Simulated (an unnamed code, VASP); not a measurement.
One calculation of CsBr, two programs

Contents of INCAR:

```
SYSTEM = CsBr
PREC = Accurate
ENCUT = 500
EDIFF = 1E-6
ISMEAR = -1
SIGMA = 0.001
LREAL = .False.
LASPH = .True.
NELM = 120
ALGO = Normal
ISIF = 2
LWAVE = .False.
LCHARG = .False.
GGA = PE
NBANDS = 15
GGA_COMPAT = .False.
```

KPOINTS

```
regular mesh
0
Gamma
  4 4 4
  0 0 0
```

File POSCAR:

```
CsBr
1.0
    0.0000000000      4.0917654322      4.0917654322
    4.0917654322      0.0000000000      4.0917654322
    4.0917654322      4.0917654322      0.0000000000
Cs Br
1 1
Direct
    0.0000000000      0.0000000000      0.0000000000
    0.2500000000      0.2500000000      0.2500000000
```

Input for the unnamed code:

```yaml
crystal:
  lattice:
    - [0.0, 4.0917654322, 4.0917654322]
    - [4.0917654322, 0.0, 4.0917654322]
    - [4.0917654322, 4.0917654322, 0.0]
  atoms:
    - { symbol: Cs, position: [0.0, 0.0, 0.0] }
    - { symbol: Br, position: [0.25, 0.25, 0.25] }
kpoints:
  mp_grid: { grid: [4, 4, 4] }
hamiltonian:
  xc: pbe
scf:
  occupations: { method: fermi_dirac, width: 0.001 }
  n_extra_bands: 4
output:
  forces: true
  stress: true
  eigenvalues: true
```

Alike in both runs: task single point; functional PBE; k mesh 4 × 4 × 4; occupations fermi-dirac, width 0.001 eV; no spin polarisation.

|  | VASP | unnamed code |
| --- | --- | --- |
| version | VASP 6.6.1 | unnamed code |
| potentials or method | VASP PAW PBE potentials, release 64 (Cs_sv, Br) | plane waves |
| plane-wave cutoff (eV) | 500 | 420 |
| valence electrons in the cell | 16 | 16 |

|  | VASP | unnamed code | unnamed code less VASP |
| --- | --- | --- | --- |
| gap on the k mesh at the Fermi level (eV) | 3.97 | 3.97 | +0.002 |
| pressure (GPa) | 0.0 | 0.0 | -0.01 |

The functional is the same, so the differences come from potentials, cutoffs and numerics.

Spin-orbit coupling is off throughout.

Cost of the runs:

- unnamed code: 1 s of wall time on 4 threads of an Intel Xeon Platinum 8259CL (Skylake/Cascade Lake), started by `dft run input.yaml --threads 4 --pin off --max-ram 3686MiB --backend cpu --events-out ev --progress --plain --runs-dir out`.

Each time is that of a single run on a host shared with other jobs, which can slow it. A time includes anything else that the run computed. The unnamed code was a development build.
